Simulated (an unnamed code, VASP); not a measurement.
**BAs in VASP and in the unnamed code**

The input INCAR:

```
PREC = Accurate
ENCUT = 600
EDIFF = 1E-6
ISMEAR = 0
SIGMA = 0.1
LREAL = False
LASPH = True
NELM = 60
ALGO = Normal
ISIF = 3
LWAVE = False
LCHARG = False
GGA = PE
IBRION = 2
NSW = 90
EDIFFG = -0.04
```

File KPOINTS:

```
regular mesh
0
Gamma
  6 6 6
```

Contents of POSCAR:

```
BAs
1.0
    1.4496038111      0.8369291505      7.7439594168
   -1.4496038111      0.8369291505      7.7439594168
    0.0000000000     -1.6738583011      7.7439594168
B As
2 2
Direct
    0.2092000000      0.2092000000      0.2092000000
    0.7908000000      0.7908000000      0.7908000000
    0.3917000000      0.3917000000      0.3917000000
    0.6083000000      0.6083000000      0.6083000000
```

Input for the unnamed code:

```yaml
crystal:
  lattice:
    - [1.4496038111, 0.8369291505, 7.7439594168]
    - [-1.4496038111, 0.8369291505, 7.7439594168]
    - [0.0, -1.6738583011, 7.7439594168]
  atoms:
    - { symbol: B, position: [0.2092, 0.2092, 0.2092] }
    - { symbol: B, position: [0.7908, 0.7908, 0.7908] }
    - { symbol: As, position: [0.3917, 0.3917, 0.3917] }
    - { symbol: As, position: [0.6083, 0.6083, 0.6083] }
basis:
  ecutwfc: 420
kpoints:
  mp_grid: { grid: [6, 6, 6] }
hamiltonian:
  xc: pbe
scf:
  occupations: { method: gaussian, width: 0.1 }
  lower_state_search: "off"
output:
  forces: true
  stress: true
  eigenvalues: true
relax:
  adjacent_minimum: "off"
  f_tol: 0.04
  max_steps: 70
  cell: { stress_tol: 0.4 }
```

Alike in both runs: task relaxation of cell and atoms; functional PBE; k mesh 6 × 6 × 6; occupations gaussian, width 0.1 eV; no spin polarisation.

|  | VASP | unnamed code |
| --- | --- | --- |
| version | VASP 6.6.1 | unnamed code |
| potentials or method | VASP PAW PBE potentials, release 64 (B, As) | scalar-relativistic, plane waves, PAW |
| plane-wave cutoff (eV) | 600 | 420 |
| valence electrons in the cell | 16 | 36 |

|  | VASP | unnamed code | unnamed code less VASP |
| --- | --- | --- | --- |
| gap on the k mesh at the Fermi level, each at its own relaxed structure (eV) | none | none | - |
| relaxed volume (Å³/atom) | 13.60 | 13.67 | +0.069 |
| relaxed length of the cell vector where the two differ most in proportion (Å) | 6.388 | 7.245 | +0.8568 |

A gap of «none» marks a metal or a gap that the smearing closes. One of these differences is far larger than is usual between the two programs; its cause wasn't traced. VASP's potentials hold 16 valence electrons a cell and the unnamed code's 36, so a difference there can come from the potentials and not from the codes.

The k mesh is coarse, so the values compare programs but aren't converged.

Time and hardware:

|  | VASP | unnamed code |
| --- | --- | --- |
| wall time | not given | 32 s |
| run on | 1 core | 1 thread |
| processor | AMD EPYC 9R45 (Zen 5) | Arm Neoverse V2 |
| launch command | `mpirun -np 1 vasp_std > vasp.out` | `dft run input.yaml --threads 1 --pin off --max-ram 2560MiB --backend cpu --events-out ev --progress --plain --runs-dir out` |

Each run was timed once on a host shared with other jobs, which can slow it. The unnamed code's time covers its whole relaxation, of 12 steps. The unnamed code was a development build. These times show the scale of the cost.
